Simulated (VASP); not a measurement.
A run of VASP 6.6.1:

POSCAR

```
Pd
1.0
    0.0000000000      1.8735403817      1.8735403817
    1.8735403817      0.0000000000      1.8735403817
    1.8735403817      1.8735403817      0.0000000000
Pd
1
Direct
    0.0000000000      0.0000000000      0.0000000000
```

INCAR.step1

```
SYSTEM = Pd
  PREC = Accurate
  ENCUT = 550
  ISMEAR = -1
  SIGMA = 0.08
  LREAL = .False.
  LASPH = .True.
  NELM = 120
  NBANDS = 11
  GGA = PE
  ALGO = Normal
  EDIFF = 1E-5
  LWAVE = .True.
  LCHARG = .False.
  GGA_COMPAT = .False.
```

Contents of INCAR.step2:

```
SYSTEM = Pd
  PREC = Accurate
  ENCUT = 550
  EDIFF = 1E-6
  ISMEAR = -1
  SIGMA = 0.08
  LREAL = .False.
  LASPH = .True.
  NELM = 120
  ALGO = Normal
  ISIF = 2
  LWAVE = .False.
  LCHARG = .True.
  METAGGA = R2SCAN
  LMIXTAU = .True.
  LELF = .True.
  LVHAR = .True.
  NBANDS = 11
  ISTART = 1
  GGA_COMPAT = .False.
```

KPOINTS

```
regular mesh
0
Gamma
  19 19 19
  0 0 0
```

Potentials or basis: VASP PAW PBE potentials, release 64 (Pd).

Launch:

```console
$ cat potpaw_PBE.64/Pd/POTCAR > POTCAR
$ cp INCAR.step1 INCAR
$ mpirun -np 1 vasp_std > vasp.out
$ cp INCAR.step2 INCAR
$ mpirun -np 1 vasp_std > vasp.out
```

Hardware: 1 thread of Intel(R) Xeon(R) Processor (Emerald Rapids) (shared host).

Question: Estimate the wall time of this run.

Answer: Wall time 91 s on 1 thread of Intel(R) Xeon(R) Processor (Emerald Rapids), on a shared host, peak memory 0.15 GiB. Counts: k points 220.
